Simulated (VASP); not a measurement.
A run of VASP 6.6.1 is set up as follows.

The input INCAR:

```
PREC     = Accurate       # precision mode
ENCUT    = 600            # plane-wave cutoff, eV
EDIFF    = 1E-7           # SCF threshold, eV
ISMEAR   = 0              # smearing method
SIGMA    = 0.1            # smearing width, eV
LREAL    = F              # projectors in reciprocal space
LASPH    = T              # aspherical terms in the spheres
NELM     = 100            # most SCF steps
ALGO     = Normal         # electronic algorithm
ISIF     = 3              # what is computed and relaxed
LWAVE    = F              # write WAVECAR
LCHARG   = F              # write CHGCAR
GGA      = PE             # functional
IBRION   = 2              # ionic algorithm
NSW      = 100            # ionic steps
EDIFFG   = -0.01          # ionic threshold
```

The input KPOINTS:

```
regular mesh
0
Gamma
  12 12 6
```

POSCAR

```
CsH6
1.0
    5.4349946741      0.0000000000      0.0000000000
   -2.7174973371      4.7068434572      0.0000000000
    0.0000000000      0.0000000000      7.6207174236
Cs H
1 6
Direct
    0.0000000000      0.0000000000      0.0000000000
    0.2888074594      0.9202326024      0.5000000000
    0.0797673976      0.3685748570      0.5000000000
    0.6314251430      0.7111925406      0.5000000000
    0.9202326024      0.2888074594      0.5000000000
    0.3685748570      0.0797673976      0.5000000000
    0.7111925406      0.6314251430      0.5000000000
```

Potentials or basis: VASP PAW PBE potentials, release 64 (Cs_sv, H).

Run with:

```sh
$ cat potpaw_PBE.64/Cs_sv/POTCAR potpaw_PBE.64/H/POTCAR > POTCAR
$ mpirun -np 1 vasp_std > vasp.out
```

Predict the relaxed volume.

32.39 Å³/atom.

Estimate the band gap on the k mesh.

zero (an odd number of electrons rules out a gap without spin polarisation).

What does it give for the space group after relaxing (to 0.1 Å)?

P-62m (No. 189).

Estimate the relaxed cell.

a = 5.520 Å, b = 5.520 Å, c = 8.592 Å, α = 90.00°, β = 90.00°, γ = 120.00°.

The path:
```tsv
step	energy change (eV)	largest force (eV/Å)	pressure (GPa)	volume (Å³)
1	0.0000	0.0087	0.16	194.95
2	-0.0013	0.0073	0.16	195.72
3	-0.0050	0.0558	0.17	198.05
4	-0.0108	0.1549	0.20	202.73
5	-0.0162	0.3617	0.26	212.22
6	-0.0165	0.3568	0.25	212.38
7	-0.0172	0.3420	0.24	212.83
8	-0.0187	0.3126	0.22	213.75
9	-0.0213	0.2541	0.18	215.59
10	-0.0252	0.1390	0.10	219.28
11	-0.0281	0.0842	-0.06	226.76
12	-0.0281	0.0757	-0.05	226.46
13	-0.0283	0.0681	-0.05	227.25
14	-0.0288	0.0452	-0.05	229.62
15	-0.0290	0.0015	-0.04	234.39
16	-0.0291	0.0126	-0.04	232.97
17	-0.0291	0.0015	-0.04	232.58
18	-0.0292	0.0198	-0.02	232.07
19	-0.0292	0.0131	-0.03	231.69
20	-0.0294	0.0070	-0.03	230.53
21	-0.0295	0.0464	-0.04	228.22
22	-0.0295	0.0358	-0.04	228.84
23	-0.0295	0.0307	-0.03	228.55
24	-0.0296	0.0154	-0.02	227.69
25	-0.0296	0.0155	0.01	225.99
26	-0.0296	0.0025	0.00	226.71
```

Caveat: the volume moved by over 15 % at a fixed basis, so the end points are rough; spin-orbit coupling is left out, which moves the levels of the heavy elements; an odd number of electrons without spin polarisation forces a metal; a magnetic or distorted state may lie lower.

The PBE cell relaxation behind this (7 atoms in its input) took 31 min on one MPI rank of Intel Xeon 6975P-C (Granite Rapids). The host was shared with other jobs.
